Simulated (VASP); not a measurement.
# VO2 (P4_2/mnm) in VASP: a series of runs, part 2 of 2

VASP 6.6.1.

**4. Single point, PBEsol, collinear spin, ferromagnetic start**

This run uses another cell than the first one, of 9.91 Å³/atom.

Input file INCAR:

```
SYSTEM = VO2
  PREC = Accurate
  ENCUT = 600
  EDIFF = 1E-6
  ISMEAR = -1
  SIGMA = 0.1
  LREAL = .FALSE.
  LASPH = .TRUE.
  NELM = 200
  ALGO = Normal
  ISIF = 2
  LWAVE = .FALSE.
  LCHARG = .TRUE.
  ISPIN = 2
  MAGMOM = 1.5 1.5 0 0 0 0
  LORBIT = 11
  LMAXMIX = 4
  GGA = PS
  LELF = .TRUE.
  LVHAR = .TRUE.
  NBANDS = 38
  GGA_COMPAT = .FALSE.
```

Input file KPOINTS:

```
Automatic mesh
0
G
  6 6 9
  0 0 0
```

Input file POSCAR:

```
VO2
1.0
    4.5450499444      0.0000000000      0.0000000000
    0.0000000000      4.5450499444      0.0000000000
    0.0000000000      0.0000000000      2.8785316315
V O
2 4
Direct
    0.0000000000      0.0000000000      0.0000000000
    0.5000000000      0.5000000000      0.5000000000
    0.3050000000      0.3050000000      0.0000000000
    0.1950000000      0.8050000000      0.5000000000
    0.6950000000      0.6950000000      0.0000000000
    0.8050000000      0.1950000000      0.5000000000
```

On the command line:

```console
$ cat potpaw_PBE.64/V_sv/POTCAR potpaw_PBE.64/O/POTCAR > POTCAR
$ mpirun -np 1 vasp_std > vasp.out
```

Wall time 5.4 min (1 thread of Oxide Virtual Turin-like, shared host); peak memory 0.29 GiB.

Results (log left out):

| Property | Result |
| --- | --- |
| Free energy | -54.6236 eV |
| Pressure | -5.4 GPa |
| Largest force | 0.423 eV/Å |
| Band gap on the k mesh | zero (filled and empty bands overlap) |
| Net moment | 1.97 μB per cell |
| Site moments | V +1.03; O -0.05 μB |
| Valence electrons inside the program's atomic spheres | V 11.55; O 5.02 |

Forces on the atoms (eV/Å):
```
V    0.000  0.000  0.000
V    0.000  0.000  0.000
O   -0.299 -0.299  0.000
O    0.299 -0.299  0.000
O    0.299  0.299  0.000
O   -0.299  0.299  0.000
```

Stress tensor (GPa, compression positive):
```
-3.62  0.00  0.00
 0.00 -3.62  0.00
 0.00  0.00 -8.88
```

Levels at points of the mesh, in eV from the Fermi level:
Spin up:
| k point | band 24 | band 25 | band 26 | band 27 | band 28 | band 29 |
| --- | --- | --- | --- | --- | --- | --- |
| (0.00, 0.00, 0.00) | -1.64 | -0.93 | -0.59 | -0.39 | -0.39 | -0.22 |
| (0.50, 0.00, 0.00) | -2.31 | -0.18 | -0.18 | 0.19 | 0.19 | 0.95 |
| (0.50, 0.50, 0.00) | -2.69 | -0.86 | -0.86 | -0.37 | -0.37 | 1.33 |
Spin down:
```csv
k point,band 20,band 21,band 22,band 23,band 24,band 25,band 26,band 27,band 28,band 29
"(0.00, 0.00, 0.00)",-3.64,-2.27,-2.02,-2.02,-1.61,0.17,0.36,0.80,0.80,0.80
"(0.50, 0.00, 0.00)",-4.77,-3.23,-3.23,-2.36,-2.36,0.82,0.82,1.31,1.31,1.91
"(0.50, 0.50, 0.00)",-3.85,-2.92,-2.92,-2.73,-2.73,0.17,0.17,0.82,0.82,2.19
```

Caveat: the stress differs along the axes, from -9 to -4 GPa; the PAW data sets were made with another functional, which shifts forces and pressure a little; semilocal functionals often make such compounds metallic where correlation or magnetic order opens a gap, which also shifts bond lengths.

**5. Single point, PBEsol, collinear spin, ferromagnetic start**

This run uses another cell than the first one, of 10.20 Å³/atom.

Input file INCAR:

```
SYSTEM = VO2
ALGO = Normal
EDIFF = 1E-6
ENCUT = 600
GGA = PS
GGA_COMPAT = .FALSE.
ISIF = 2
ISMEAR = -1
ISPIN = 2
LASPH = .TRUE.
LCHARG = .TRUE.
LELF = .TRUE.
LMAXMIX = 4
LORBIT = 11
LREAL = .FALSE.
LVHAR = .TRUE.
LWAVE = .FALSE.
MAGMOM = 1.5 1.5 0 0 0 0
NBANDS = 38
NELM = 200
PREC = Accurate
SIGMA = 0.1
```

Input file KPOINTS:

```
k-points
0
G
  6 6 9
  0 0 0
```

POSCAR: that of step 4 with these lines changed.

```diff
@@ -2,5 +2,5 @@
 1.0
-    4.5450499444      0.0000000000      0.0000000000
-    0.0000000000      4.5450499444      0.0000000000
-    0.0000000000      0.0000000000      2.8785316315
+    4.5896120993      0.0000000000      0.0000000000
+    0.0000000000      4.5896120993      0.0000000000
+    0.0000000000      0.0000000000      2.9067543296
 V O
```

On the command line:

```console
$ cat potpaw_PBE.64/V_sv/POTCAR potpaw_PBE.64/O/POTCAR > POTCAR
$ mpirun -np 1 vasp_std > vasp.out
```

Run time: 5.7 min. Hardware: 1 thread of Oxide Virtual Turin-like, shared host; peak memory 0.31 GiB.

It converged, with:

| Item | Value |
| --- | --- |
| Free energy | -54.5330 eV |
| Pressure | -11.9 GPa |
| Largest force | 0.237 eV/Å |
| Band gap on the k mesh | zero (filled and empty bands overlap) |
| Net moment | 1.98 μB per cell |
| Site moments | V +1.04; O -0.06 μB |
| Valence electrons inside the program's atomic spheres | V 11.48; O 5.01 |

Forces in eV/Å, atoms in the order of the input:
```
V    0.000  0.000  0.000
V    0.000  0.000  0.000
O   -0.168 -0.168  0.000
O    0.168 -0.168  0.000
O    0.168  0.168  0.000
O   -0.168  0.168  0.000
```

Stress tensor (GPa, compression positive):
```
 -9.73   0.00   0.00
  0.00  -9.73   0.00
  0.00   0.00 -16.23
```

Levels at points of the mesh, in eV from the Fermi level:
Spin up:
```
           k point  band 24  band 25  band 26  band 27  band 28  band 29
(0.00, 0.00, 0.00)    -1.54    -0.89    -0.57    -0.37    -0.37    -0.20
(0.50, 0.00, 0.00)    -2.18    -0.18    -0.18     0.18     0.18     0.92
(0.50, 0.50, 0.00)    -2.58    -0.83    -0.83    -0.36    -0.36     1.28
```
Spin down:
```
           k point  band 20  band 21  band 22  band 23  band 24  band 25  band 26  band 27  band 28  band 29
(0.00, 0.00, 0.00)    -3.52    -2.18    -1.93    -1.93    -1.52     0.23     0.40     0.83     0.83     0.83
(0.50, 0.00, 0.00)    -4.61    -3.11    -3.11    -2.25    -2.25     0.85     0.85     1.31     1.31     1.89
(0.50, 0.50, 0.00)    -3.67    -2.82    -2.82    -2.63    -2.63     0.23     0.23     0.85     0.85     2.15
```

Caveat: the stress differs along the axes, from -16 to -10 GPa; the PAW data sets were made with another functional, which shifts forces and pressure a little; semilocal functionals often make such compounds metallic where correlation or magnetic order opens a gap, which also shifts bond lengths. With open d or f shells a metallic result of PBEsol can be an artefact of self-interaction; +U or a hybrid may open a gap.

**6. Single point, PBEsol, collinear spin, ferromagnetic start**

This run uses another cell than the first one, of 10.50 Å³/atom.

Input file INCAR:

```
SYSTEM = VO2
PREC = Accurate
ENCUT = 600
EDIFF = 1E-6
ISMEAR = -1
SIGMA = 0.1
LREAL = .FALSE.
LASPH = .TRUE.
NELM = 200
ALGO = Normal
ISIF = 2
LWAVE = .FALSE.
LCHARG = .FALSE.
ISPIN = 2
MAGMOM = 1.5 1.5 0 0 0 0
LORBIT = 11
LMAXMIX = 4
GGA = PS
NBANDS = 38
GGA_COMPAT = .FALSE.
```

Input file KPOINTS:

```
Automatic mesh
0
G
  6 6 9
  0 0 0
```

POSCAR: that of step 5 with these lines changed.

```diff
@@ -2,5 +2,5 @@
 1.0
-    4.5896120993      0.0000000000      0.0000000000
-    0.0000000000      4.5896120993      0.0000000000
-    0.0000000000      0.0000000000      2.9067543296
+    4.6333253216      0.0000000000      0.0000000000
+    0.0000000000      4.6333253216      0.0000000000
+    0.0000000000      0.0000000000      2.9344393704
 V O
```

Potentials or basis: VASP PAW PBE potentials, release 64 (V_sv, O).

On the command line:

```console
$ cat potpaw_PBE.64/V_sv/POTCAR potpaw_PBE.64/O/POTCAR > POTCAR
$ mpirun -np 1 vasp_std > vasp.out
```

It took 9.5 min on 1 thread of Oxide Virtual Turin-like, shared host; peak memory 0.32 GiB.

It converged, with:

```yaml
Free_energy: -54.3761 eV
Pressure: -17.4 GPa
Largest_force: 0.070 eV/Å
Band_gap_on_the_k_mesh: zero (filled and empty bands overlap)
Net_moment: 1.99 μB per cell
Site_moments: V +1.06; O -0.06 μB
Valence_electrons_inside_the_program's_atomic_spheres: V 11.41; O 4.99
```

Forces on the atoms (eV/Å):
```
V    0.000  0.000  0.000
V    0.000  0.000  0.000
O   -0.049 -0.049  0.000
O    0.049 -0.049  0.000
O    0.049  0.049  0.000
O   -0.049  0.049  0.000
```

Stress tensor (GPa, compression positive):
```
-14.92   0.00   0.00
  0.00 -14.92   0.00
  0.00   0.00 -22.46
```

Levels at points of the mesh, in eV from the Fermi level:
Spin up:
```csv
k point,band 23,band 24,band 25,band 26,band 27,band 28,band 29,band 30
"(0.00, 0.00, 0.00)",-1.74,-1.45,-0.85,-0.55,-0.36,-0.36,-0.18,1.51
"(0.50, 0.00, 0.00)",-2.07,-2.07,-0.18,-0.18,0.16,0.16,0.89,0.89
"(0.50, 0.50, 0.00)",-2.47,-2.47,-0.80,-0.80,-0.35,-0.35,1.24,1.24
```
Spin down:
| k point | band 21 | band 22 | band 23 | band 24 | band 25 | band 26 | band 27 | band 28 |
| --- | --- | --- | --- | --- | --- | --- | --- | --- |
| (0.00, 0.00, 0.00) | -2.10 | -1.85 | -1.85 | -1.44 | 0.29 | 0.45 | 0.86 | 0.86 |
| (0.50, 0.00, 0.00) | -3.00 | -3.00 | -2.15 | -2.15 | 0.88 | 0.88 | 1.31 | 1.31 |
| (0.50, 0.50, 0.00) | -2.73 | -2.73 | -2.53 | -2.53 | 0.29 | 0.29 | 0.87 | 0.87 |

Caveat: the stress differs along the axes, from -22 to -15 GPa; the PAW data sets were made with another functional, which shifts forces and pressure a little; semilocal functionals often make such compounds metallic where correlation or magnetic order opens a gap, which also shifts bond lengths. With open d or f shells a metallic result of PBEsol can be an artefact of self-interaction; +U or a hybrid may open a gap.

**7. The runs side by side**

```tsv
cell	gap on the mesh (eV)	pressure (GPa)	moment (μB)	largest force (eV/Å)
a = 4.453, b = 4.453, c = 2.820 Å, 6 atoms	none	11.2	1.92	0.86
a = 4.500, b = 4.500, c = 2.850 Å, 6 atoms	none	2.3	1.96	0.63
a = 4.545, b = 4.545, c = 2.879 Å, 6 atoms	none	-5.4	1.97	0.42
a = 4.590, b = 4.590, c = 2.907 Å, 6 atoms	none	-11.9	1.98	0.24
a = 4.633, b = 4.633, c = 2.934 Å, 6 atoms	none	-17.4	1.99	0.07
```

Alike in all rows: task single point; level PBEsol; potentials or basis VASP PAW PBE potentials, release 64 (V_sv, O); spin collinear, ferromagnetic start; k mesh 6 × 6 × 9; cutoff (eV) 600; smearing fermi-dirac 0.1 eV.

Caveats: the PAW data sets were made with another functional, which shifts forces and pressure a little; semilocal functionals often make such compounds metallic where correlation or magnetic order opens a gap, which also shifts bond lengths; the cell stands under pressure (at least some runs); the stress differs along the axes, from -9 to -4 GPa (at least some runs); the stress differs along the axes, from -16 to -10 GPa (at least some runs); the stress differs along the axes, from -22 to -15 GPa (at least some runs).

Absolute energies hang on the potentials; compare differences alone.
